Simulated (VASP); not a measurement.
## Tm3ZrO: single point with PBE

Crystal: Tm3ZrO.

```
Tm Zr O
1.0
     4.74874    0.00000    0.00000
     0.00000    4.74874    0.00000
     0.00000    0.00000    4.74874
Tm Zr O
3 1 1
Direct
  0.50000 0.50000 0.00000
  0.00000 0.50000 0.50000
  0.50000 0.00000 0.50000
  0.00000 0.00000 0.00000
  0.50000 0.50000 0.50000
```

The cell was built from a structure type or drawn by symmetry, and may not be a known phase.

```
Program                : VASP 6.6.1
Task                   : single point
Functional             : PBE
Potentials or basis    : VASP PAW PBE potentials, release 64 (Tm_3, Zr_sv, O), 4f in core
Cutoff                 : 600 eV
k mesh                 : 8 × 8 × 8
Occupations            : gaussian, width 0.1 eV
Spin                   : no spin polarisation
Dipole correction      : no
Mended                 : yes
Further INCAR settings : ALGO = Normal; EDIFF = 1e-06; NBANDS = 30
```

The pressure is 0.6 GPa and the band gap on the k mesh is zero (an odd number of electrons rules out a gap without spin polarisation).

Levels at points of the mesh, in eV from the Fermi level:
```csv
k point,band 20,band 21,band 22,band 23,band 24,band 25,band 26,band 27
"(0.00, 0.00, 0.00)",-2.30,-1.35,-1.35,-1.35,1.80,1.80,1.80,3.51
"(0.50, 0.00, 0.00)",-1.09,-0.25,0.03,0.30,0.30,0.63,0.63,1.67
"(0.50, 0.50, 0.00)",-1.17,-1.17,0.04,0.04,0.26,0.40,1.50,1.50
"(0.50, 0.50, 0.50)",-1.43,-1.43,0.96,0.96,0.96,1.24,1.24,2.09
```

Wall time 2 min on 1 thread of Intel(R) Xeon(R) 6975P-C (Granite Rapids), on a shared host, peak memory 0.32 GiB.

Caveat: spin-orbit coupling is left out, which moves the levels of the heavy elements; the 4f electrons are frozen in the core, so they carry no moment and show no levels; an odd number of electrons without spin polarisation forces a metal; a magnetic or distorted state may lie lower; the run has no spin polarisation. Spin polarisation is off, so any magnetic state and its effect on volume and gap are missing.
